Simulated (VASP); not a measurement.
# As (Pm-3m) in VASP: notebook

Aim: see how the results for As move with the level of theory and the settings. Levels: PBE, HSE06. Tasks: single point.

Everything below comes from runs of VASP 6.6.1. Logs are shortened: lines on timing, memory, paths and dates and some standing lists are left out, and cuts for length are marked.

**1. The cell of the first run**

It takes space group Pm-3m (No. 221, cubic). Conventional cell: a = 2.734 Å, b = 2.734 Å, c = 2.734 Å, α = 90.00°, β = 90.00°, γ = 90.00°. Within 3.6 Å of As (site symmetry m-3m) lie 6 As at 2.73 Å.

This isn't the form of As at room conditions, which is rhombohedral.

**2. Single point, PBE**

Contents of INCAR:

```
SYSTEM = As
ALGO = Normal
EDIFF = 1E-6
ENCUT = 500
GGA = PE
GGA_COMPAT = .FALSE.
ISIF = 2
ISMEAR = -1
LASPH = .TRUE.
LCHARG = .TRUE.
LELF = .TRUE.
LREAL = .FALSE.
LVHAR = .TRUE.
LWAVE = .FALSE.
NBANDS = 8
NELM = 120
PREC = Accurate
SIGMA = 0.1
```

Contents of KPOINTS:

```
k-points
0
G
  6 6 6
  0 0 0
```

Contents of POSCAR:

```
As
1.0
    2.7343088337      0.0000000000      0.0000000000
    0.0000000000      2.7343088337      0.0000000000
    0.0000000000      0.0000000000      2.7343088337
As
1
Direct
    0.0000000000      0.0000000000      0.0000000000
```

Potentials or basis: VASP PAW PBE potentials, release 64 (As).

On the command line:

```bash
$ cat potpaw_PBE.64/As/POTCAR > POTCAR
$ mpirun -np 1 vasp_std > vasp.out
```

OUTCAR:

```text
SYSTEM = As
   EDIFF = 1E-6
   ENCUT = 500
   GGA = PE
   ISIF = 2
   ISMEAR = -1
   LASPH = .TRUE.
   LREAL = .FALSE.
   NELM = 120
   PREC = Accurate

 ion  position               nearest neighbor table
   1  0.000  0.000  0.000-

  LATTYP: Found a simple cubic cell.
 ALAT       =     2.7343088337

  Lattice vectors:

 A1 = (   2.7343088337,   0.0000000000,   0.0000000000)
 A2 = (   0.0000000000,   2.7343088337,   0.0000000000)
 A3 = (   0.0000000000,   0.0000000000,   2.7343088337)

Analysis of symmetry for initial positions (statically):
=====================================================================
 Subroutine PRICEL returns:
 Original cell was already a primitive cell.

 Routine SETGRP: Setting up the symmetry group for a
 simple cubic supercell.

 Subroutine GETGRP returns: Found 48 space group operations
 (whereof 48 operations were pure point group operations)
 out of a pool of 48 trial point group operations.

The static configuration has the point symmetry O_h .

Analysis of symmetry for dynamics (positions and initial velocities):
=====================================================================
 Subroutine PRICEL returns:
 Original cell was already a primitive cell.

 Routine SETGRP: Setting up the symmetry group for a
 simple cubic supercell.

 Subroutine GETGRP returns: Found 48 space group operations
 (whereof 48 operations were pure point group operations)
 out of a pool of 48 trial point group operations.

The dynamic configuration has the point symmetry O_h .

 Subroutine INISYM returns: Found 48 space group operations
 (whereof 48 operations are pure point group operations),
 and found     1 'primitive' translations

----------------------------------------------------------------------------------------

                                     Primitive cell

  volume of cell :      20.4429

  direct lattice vectors                    reciprocal lattice vectors
     2.734308834  0.000000000  0.000000000     0.365723135  0.000000000  0.000000000
     0.000000000  2.734308834  0.000000000     0.000000000  0.365723135  0.000000000
     0.000000000  0.000000000  2.734308834     0.000000000  0.000000000  0.365723135

  length of vectors
     2.734308834  2.734308834  2.734308834     0.365723135  0.365723135  0.365723135

  position of ions in fractional coordinates (direct lattice)
     0.000000000  0.000000000  0.000000000

  ion indices of the primitive-cell ions
   primitive index   ion index
                 1           1

----------------------------------------------------------------------------------------

 KPOINTS: k-points

Automatic generation of k-mesh.
 Grid dimensions read from file:
 generate k-points for:    6    6    6

 Generating k-lattice:

  Cartesian coordinates                     Fractional coordinates (reciprocal lattice)
     0.060953856  0.000000000  0.000000000     0.166666667  0.000000000  0.000000000
     0.000000000  0.060953856  0.000000000     0.000000000  0.166666667  0.000000000
     0.000000000  0.000000000  0.060953856     0.000000000  0.000000000  0.166666667

  Length of vectors
     0.060953856  0.060953856  0.060953856

  Shift w.r.t. Gamma in fractional coordinates (k-lattice)
     0.000000000  0.000000000  0.000000000

 Subroutine IBZKPT returns following result:
 ===========================================

 Found     20 irreducible k-points:

 Following reciprocal coordinates:
            Coordinates               Weight
  0.000000  0.000000  0.000000      1.000000
  0.166667  0.000000  0.000000      6.000000
  0.333333  0.000000  0.000000      6.000000
  0.500000  0.000000  0.000000      3.000000
  0.166667  0.166667  0.000000     12.000000
  0.333333  0.166667  0.000000     24.000000
[... 12 lines left out ...]
  0.500000  0.500000  0.333333      6.000000
  0.500000  0.500000  0.500000      1.000000
   k-points           NKPTS =     20   k-points in BZ     NKDIM =     20   number of bands    NBANDS=      8
   number of dos      NEDOS =    301   number of ions     NIONS =      1
   total plane-waves  NPLWV =   8000
   dimension x,y,z NGX =    20 NGY =   20 NGZ =   20
   dimension x,y,z NGXF=    40 NGYF=   40 NGZF=   40
   ions per type =               1
   NGX,Y,Z   is equivalent  to a cutoff of  12.16, 12.16, 12.16 a.u.
   NGXF,Y,Z  is equivalent  to a cutoff of  24.32, 24.32, 24.32 a.u.
 SYSTEM =  As
   PREC   = accura    normal or accurate (medium, high low for compatibility)
   ISTART =      0    job   : 0-new  1-cont  2-samecut
   ICHARG =      2    charge: 1-file 2-atom 10-const
   ISPIN  =      1    spin polarized calculation?
   LNONCOLLINEAR =      F non collinear calculations
   LSORBIT =      F    spin-orbit coupling
   LASPH  =      T    aspherical Exc in radial PAW
   ENCUT  =  500.0 eV  36.75 Ry    6.06 a.u.   4.99  4.99  4.99*2*pi/ulx,y,z
   NELM   =    120;   NELMIN=  2; NELMDL= -5     # of ELM steps
   EDIFF  = 0.1E-05   stopping-criterion for ELM
   LREAL  =      F    real-space projection
   EDIFFG = 0.1E-04   stopping-criterion for IOM
   NSW    =      0    number of steps for IOM
   IBRION =     -1    ionic relax: 0-MD 1-quasi-New 2-CG
   NFREE  =      0    steps in history (QN), initial steepest desc. (CG)
   ISIF   =      2    stress and relaxation
   ISYM   =      2    0-nonsym 1-usesym 2-fastsym
   POTIM  = 0.5000    time-step for ionic-motion
   TEBEG  =    0.0;   TEEND  =   0.0 temperature during run
   PSTRESS=    0.0 pullay stress
   NELECT =       5.0000    total number of electrons
   NUPDOWN=      -1.0000    fix difference up-down
   EMIN   =  10.00;   EMAX   =-10.00  energy-range for DOS
   EFERMI =   0.00;   METHOD = LEGACY
   ISMEAR =    -1;   SIGMA  =   0.10  broadening in eV -4-tet -1-fermi 0-gaus
   EFERMI_NEDOS =   21; number of points for ismear=-14 and -15
   IALGO  =     38    algorithm
   IMIX   =      4    mixing-type and parameters
     AMIX     =   0.40;   BMIX     =  1.00
     AMIX_MAG =   1.60;   BMIX_MAG =  1.00
  volume/ion in A,a.u.               =      20.44       137.96
  Fermi-wavevector in a.u.,A,eV,Ry     =   1.023805  1.934711 14.261311  1.048177
  Thomas-Fermi vector in A             =   2.157558
   LORBIT       =      0    0 simple, 1 ext, 2 COOP (PROOUT), +10 PAW based schemes
   GGA     = PE    functional components
   LHFCALC =     F    Hartree Fock is set to
   AEXX    =    0.0000 exact exchange contribution
   IVDW    =     0    specifies the selected vdW correction
   LEPSILON=     F    determine dielectric tensor
   LRPA    =     F    only Hartree local field effects (RPA)
 non-spin polarized calculation
  energy-cutoff  :      500.00
  volume of cell :       20.44
 maximum number of plane-waves:       552
 NGX is ok and might be reduce to    20

 number of electron       5.0000001 magnetization

 Free energy of the ion-electron system (eV)
  ---------------------------------------------------
  ext. energy  EPLUGINS =         0.00000000
  ---------------------------------------------------
  free energy    TOTEN  =        -4.59623100 eV

  energy without entropy =       -4.57698992  energy(sigma->0) =       -4.58661046

 E-fermi :   5.8904     XC(G=0): -10.2801

 val. band max:        5.8798907009   @ k =   0.1667   0.1667   0.0000
 cond. band min:       5.9018806840   @ k =   0.5000   0.3333   0.3333
 fundamental gap:      0.0219899831
 Fermi energy:         5.8903950676

 k-point     1 :       0.0000    0.0000    0.0000
  band No.  band energies     occupation
      1      -9.1147      2.00000
      2       9.5913      0.00000
      3       9.5913      0.00000
      4       9.5913      0.00000
      5      14.0294      0.00000
      6      14.0294      0.00000
      7      15.8263      0.00000
      8      30.0525      0.00000

 k-point     2 :       0.1667    0.0000    0.0000
  band No.  band energies     occupation
      1      -8.6246      2.00000
      2       5.6372      1.85274
      3      10.0130      0.00000
      4      10.0130      0.00000
      5      14.4707      0.00000
      6      15.6584      0.00000
      7      19.4347      0.00000
      8      25.8236      0.00000

 k-point     3 :       0.3333    0.0000    0.0000
  band No.  band energies     occupation
      1      -7.2744      2.00000
      2       1.1398      2.00000
      3      11.0616      0.00000
      4      11.0616      0.00000
      5      15.6634      0.00000
      6      17.2283      0.00000
      7      21.8464      0.00000
      8      21.8464      0.00000

 k-point     4 :       0.5000    0.0000    0.0000
  band No.  band energies     occupation
      1      -6.1178      2.00000
      2      -1.1065      2.00000
      3      11.7697      0.00000
      4      11.7697      0.00000
      5      16.6293      0.00000
      6      19.4879      0.00000
      7      19.9566      0.00000
      8      20.1492      0.00000

 k-point     5 :       0.1667    0.1667    0.0000
  band No.  band energies     occupation
      1      -8.1344      2.00000
      2       5.8799      1.05247
      3       6.3191      0.02711
      4      10.4326      0.00000
      5      15.5021      0.00000
      6      19.2762      0.00000
      7      19.5947      0.00000
      8      22.3613      0.00000

 k-point     6 :       0.3333    0.1667    0.0000
  band No.  band energies     occupation
      1      -6.7834      2.00000
      2       1.5999      2.00000
      3       7.3014      0.00000
      4      11.4743      0.00000
      5      16.0942      0.00000
      6      17.3033      0.00000
      7      21.4733      0.00000
      8      22.2720      0.00000

 k-point     7 :       0.5000    0.1667    0.0000
  band No.  band energies     occupation
      1      -5.6237      2.00000
      2      -0.6443      2.00000
      3       8.1889      0.00000
      4      12.1754      0.00000
      5      14.5389      0.00000
      6      18.3826      0.00000
      7      20.5927      0.00000
      8      21.2247      0.00000

 k-point     8 :       0.3333    0.3333    0.0000
  band No.  band energies     occupation
      1      -5.4245      2.00000
      2       2.5992      2.00000
      3       3.0702      2.00000
      4      12.1280      0.00000
      5      12.4914      0.00000
      6      18.5623      0.00000
      7      23.1692      0.00000
      8      23.7399      0.00000

 k-point     9 :       0.5000    0.3333    0.0000
  band No.  band energies     occupation
      1      -4.2428      2.00000
      2       0.5623      2.00000
      3       3.7712      2.00000
      4      10.1771      0.00000
      5      13.1668      0.00000
      6      20.0444      0.00000
      7      21.7950      0.00000
      8      22.6245      0.00000

 k-point    10 :       0.5000    0.5000    0.0000
  band No.  band energies     occupation
      1      -3.0040      2.00000
      2       1.4629      2.00000
      3       1.4629      2.00000
      4       8.2157      0.00000
      5      13.8151      0.00000
      6      21.6455      0.00000
      7      22.7772      0.00000
      8      22.7772      0.00000
[... 34 lines left out ...]
 k-point    14 :       0.3333    0.3333    0.1667
  band No.  band energies     occupation
      1      -4.9322      2.00000
      2       3.0383      2.00000
      3       3.5250      2.00000
      4       8.9680      0.00000
      5      12.6392      0.00000
      6      18.0025      0.00000
      7      18.6765      0.00000
      8      23.3899      0.00000

 k-point    15 :       0.5000    0.3333    0.1667
  band No.  band energies     occupation
      1      -3.7460      2.00000
      2       1.0132      2.00000
      3       4.2040      2.00000
      4       9.8594      0.00000
      5      10.6536      0.00000
      6      16.5141      0.00000
      7      19.3876      0.00000
      8      24.4455      0.00000

 k-point    16 :       0.5000    0.5000    0.1667
  band No.  band energies     occupation
      1      -2.4992      2.00000
      2       1.9023      2.00000
      3       1.9023      2.00000
      4       8.7194      0.00000
      5      10.6630      0.00000
      6      17.6414      0.00000
      7      17.6414      0.00000
      8      22.3072      0.00000

 k-point    17 :       0.3333    0.3333    0.3333
  band No.  band energies     occupation
      1      -3.5614      2.00000
      2       4.1557      2.00000
      3       4.1557      2.00000
      4       5.2087      1.99781
      5      13.3086      0.00000
      6      14.4366      0.00000
      7      14.4366      0.00000
      8      22.1259      0.00000

 k-point    18 :       0.5000    0.3333    0.3333
  band No.  band energies     occupation
      1      -2.3454      2.00000
      2       2.1756      2.00000
      3       4.9443      1.99984
      4       5.9019      0.94263
      5      11.6076      0.00000
      6      12.6023      0.00000
      7      15.2492      0.00000
      8      19.9286      0.00000

 k-point    19 :       0.5000    0.5000    0.3333
  band No.  band energies     occupation
      1      -1.0479      2.00000
      2       3.0189      2.00000
      3       3.0189      2.00000
      4       6.3048      0.03122
      5      10.1545      0.00000
      6      13.3898      0.00000
      7      13.3898      0.00000
      8      17.6173      0.00000

 k-point    20 :       0.5000    0.5000    0.5000
  band No.  band energies     occupation
      1       0.4045      2.00000
      2       3.8043      2.00000
      3       3.8043      2.00000
      4       3.8043      2.00000
      5      11.5548      0.00000
      6      11.5548      0.00000
      7      11.5548      0.00000
      8      15.1302      0.00000

------------------------ aborting loop because EDIFF is reached ----------------------------------------

  FORCE on cell =-STRESS in cart. coord.  units (eV):
  Direction    XX          YY          ZZ          XY          YZ          ZX
  --------------------------------------------------------------------------------------
  -------------------------------------------------------------------------------------
  Total        0.1282268      0.1282268      0.1282268      0.0000000      0.0000000      0.0000000
  in kB       10.0495495     10.0495495     10.0495495      0.0000000      0.0000000      0.0000000
  external PRESSURE =      10.0495495 kB  Pullay stress =       0.0000000 kB

 VOLUME and BASIS-vectors are now :
 -----------------------------------------------------------------------------
  energy-cutoff  :      500.00
  volume of cell :       20.44
      direct lattice vectors                 reciprocal lattice vectors
     2.734308834  0.000000000  0.000000000     0.365723135  0.000000000  0.000000000
     0.000000000  2.734308834  0.000000000     0.000000000  0.365723135  0.000000000
     0.000000000  0.000000000  2.734308834     0.000000000  0.000000000  0.365723135

 POSITION                                       TOTAL-FORCE (eV/Angst)
 -----------------------------------------------------------------------------------
      0.00000      0.00000      0.00000         0.000000      0.000000      0.000000
 -----------------------------------------------------------------------------------
    total drift:                               -0.000000     -0.000000      0.000000

  FREE ENERGIE OF THE ION-ELECTRON SYSTEM (eV)
  ---------------------------------------------------
  free  energy   TOTEN  =        -4.5962310016 eV

  energy  without entropy=       -4.5769899204  energy(sigma->0) =       -4.58661046
```

Wall time 2.4 s (1 thread of Intel Xeon Platinum 8559C (Emerald Rapids), shared host); peak memory 0.12 GiB.

Results:

| Quantity | Value |
| --- | --- |
| Free energy | -4.5962 eV |
| Pressure | 1.0 GPa |
| Band gap on the k mesh | zero (an odd number of electrons rules out a gap without spin polarisation) |

Caveat: the k points lie up to 0.38 Å⁻¹ apart, too coarse for converged energies and pressures of a metal; an odd number of electrons without spin polarisation forces a metal; a magnetic or distorted state may lie lower.

**3. Single point, HSE06**

POSCAR is that of step 2.

Contents of INCAR.step1:

```
SYSTEM = As
ALGO = Normal
EDIFF = 1E-5
ENCUT = 400
GGA = PE
GGA_COMPAT = .False.
ISIF = 2
ISMEAR = -1
LASPH = .True.
LREAL = .False.
LWAVE = .True.
NBANDS = 8
NELM = 120
PREC = Accurate
SIGMA = 0.1
```

Contents of INCAR.step2:

```
SYSTEM = As
ALGO = Normal
EDIFF = 1E-6
ENCUT = 400
GGA = PE
GGA_COMPAT = .False.
HFSCREEN = 0.2079
ISIF = 2
ISMEAR = -1
ISTART = 1
LASPH = .True.
LCHARG = .True.
LELF = .True.
LHFCALC = .True.
LREAL = .False.
LVHAR = .True.
LWAVE = .False.
NBANDS = 8
NELM = 120
PREC = Accurate
PRECFOCK = Normal
SIGMA = 0.1
```

Contents of KPOINTS:

```
k-points
0
Gamma
  6 6 6
  0 0 0
```

Potentials or basis: VASP PAW PBE potentials, release 64 (As).

On the command line:

```bash
$ cat potpaw_PBE.64/As/POTCAR > POTCAR
$ cp INCAR.step1 INCAR
$ mpirun -np 1 vasp_std > vasp.out
$ cp INCAR.step2 INCAR
$ mpirun -np 1 vasp_std > vasp.out
```

Wall time 63 s (1 thread of Intel Xeon Platinum 8559C (Emerald Rapids), shared host); peak memory 0.21 GiB.

The run converged. Its results:

| Property | Result |
| --- | --- |
| Free energy | -5.4589 eV |
| Pressure | -2.9 GPa |
| Band gap on the k mesh | zero (an odd number of electrons rules out a gap without spin polarisation) |

Levels at points of the mesh, in eV from the Fermi level:
```
           k point  band 1  band 2  band 3  band 4  band 5  band 6  band 7
(0.00, 0.00, 0.00)  -16.83    4.23    4.23    4.23    8.63    8.63   10.63
(0.50, 0.00, 0.00)  -13.47   -7.98    6.62    6.62   11.38   14.38   14.95
(0.50, 0.50, 0.00)   -9.95   -5.14   -5.14    2.55    8.83   16.69   17.80
(0.50, 0.50, 0.50)   -5.99   -2.53   -2.53   -2.53    6.07    6.07    6.07
```

Caveat: the k points lie up to 0.38 Å⁻¹ apart, too coarse for converged energies and pressures of a metal; the PAW data sets were made with another functional, which shifts forces and pressure a little; an odd number of electrons without spin polarisation forces a metal; a magnetic or distorted state may lie lower.

The gap in the log of VASP goes by the Fermi energy; the results here count the filled bands.